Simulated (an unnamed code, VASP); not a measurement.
# F: VASP beside the unnamed code

File INCAR:

```
SYSTEM = F
ALGO = Normal
EDIFF = 1E-6
ENCUT = 520
GGA = PS
ISIF = 2
ISMEAR = 0
LASPH = .True.
LCHARG = .False.
LREAL = .False.
LWAVE = .False.
NBANDS = 22
NELM = 60
PREC = Accurate
SIGMA = 0.05
```

KPOINTS

```
k-points
0
Gamma
  6 6 4
  0 0 0
```

Contents of POSCAR:

```
F
1.0
    3.7525250800     -1.9663869400      0.0000000000
    3.7525250800      1.9663869400      0.0000000000
    0.0000000000      0.0000000000      6.3757260000
F
4
Direct
    0.9125420000      0.0874580000      0.0960130000
    0.5874580000      0.4125420000      0.5960130000
    0.4125420000      0.5874580000      0.4039870000
    0.0874580000      0.9125420000      0.9039870000
```

Input for the unnamed code:

```yaml
crystal:
  lattice:
    - [3.75252508, -1.96638694, 0.0]
    - [3.75252508, 1.96638694, 0.0]
    - [0.0, 0.0, 6.375726]
  atoms:
    - { symbol: F, position: [0.912542, 0.087458, 0.096013] }
    - { symbol: F, position: [0.587458, 0.412542, 0.596013] }
    - { symbol: F, position: [0.412542, 0.587458, 0.403987] }
    - { symbol: F, position: [0.087458, 0.912542, 0.903987] }
basis:
  ecutwfc: 420
kpoints:
  mp_grid: { grid: [6, 6, 4] }
hamiltonian:
  xc: pbesol
scf:
  occupations: { method: gaussian, width: 0.05 }
output:
  forces: true
  stress: true
  eigenvalues: true
```

Change from the starting cell: strain +0.0600 x Voigt [1, -1, 0, 0, 0, 0], atoms carried along.

Alike in both runs: task single point; functional PBEsol; k mesh 6 × 6 × 4; occupations gaussian, width 0.05 eV; no spin polarisation.

|  | VASP | unnamed code |
| --- | --- | --- |
| version | VASP 6.6.1 | unnamed code |
| potentials or method | VASP PAW PBE potentials, release 64 (F) | scalar-relativistic, plane waves, PAW |
| plane-wave cutoff (eV) | 520 | 420 |
| valence electrons in the cell | 28 | 28 |

|  | VASP | unnamed code | unnamed code less VASP |
| --- | --- | --- | --- |
| gap on the k mesh at the Fermi level (eV) | 3.24 | 3.32 | +0.073 |
| least direct gap on the mesh (eV) | 3.24 | 3.32 | +0.073 |
| pressure (GPa) | 0.1 | -0.2 | -0.29 |
| traceless stress, the component that is largest in VASP (GPa) | 0.83 | -0.07 | -0.897 |
| rms of the force components (eV/Å) | 0.195 | 0.052 | -0.1425 |

VASP's potentials were made for PBE, not for PBEsol. Atom by atom the forces differ by 0.247 eV/Å (rms over components). One of these differences is far larger than is usual between the two programs; its cause wasn't traced. With one functional, cell and mesh, what is left measures potentials, basis and numerics.
